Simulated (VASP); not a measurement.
Runs of VASP 6.6.1 on Fe3Co. The structure is that of space group P4/mmm (No. 123), or close to it. The cells are those of the table. 

```csv
cell,further INCAR settings,gap on the mesh (eV),pressure (GPa)
"a = 4.153, b = 4.153, c = 2.919 Å, 4 atoms",ALGO = Fast; EDIFF = 1e-06; NBANDS = 24,none,-38.6
"a = 4.024, b = 4.024, c = 2.828 Å, 4 atoms",ALGO = Fast; EDIFF = 1e-07; NBANDS = 24,none,-27.6
"a = 3.969, b = 3.969, c = 2.789 Å, 4 atoms",ALGO = Fast; EDIFF = 1e-06; NBANDS = 24,none,(a)
"a = 3.913, b = 3.913, c = 2.750 Å, 4 atoms",ALGO = Fast; EDIFF = 1e-06; NBANDS = 24,none,-11.5
"a = 4.024, b = 4.024, c = 2.828 Å, 4 atoms",ALGO = Fast; EDIFF = 1e-06; NBANDS = 24,none,-27.4
"a = 4.252, b = 4.252, c = 2.988 Å, 4 atoms",ALGO = Fast; EDIFF = 1e-07; NBANDS = 24,none,(b)
"a = 3.735, b = 3.735, c = 2.625 Å, 4 atoms",ALGO = Fast; EDIFF = 1e-06; NBANDS = 24,none,35.2
"a = 4.077, b = 4.077, c = 2.865 Å, 4 atoms",ALGO = Fast; EDIFF = 1e-06; NBANDS = 24,none,-32.9
```

Alike in all rows: task single point; level PBEsol; potentials or basis VASP PAW PBE potentials, release 64 (Fe, Co); no spin polarisation; k mesh 10 × 10 × 14; cutoff (eV) 520; smearing gaussian 0.1 eV.

Problem. Estimate the missing entries.

Solution. (a) -20.6; (b) -42.9.

Caveats: the PAW data sets were made with another functional, which shifts forces and pressure a little; the run has no spin polarisation.

A gap of «none» marks levels without a gap at the run's occupations.

Cost: 8 timed runs behind this (PBEsol single point; inputs of 4 atoms) took 67 s to 1.8 min of wall time each (median 91 s), on one MPI rank of Intel Xeon 6975P-C (Granite Rapids). Launch command: `mpirun -np 1 vasp_std > vasp.out`. The hosts were shared, so the times are rough.
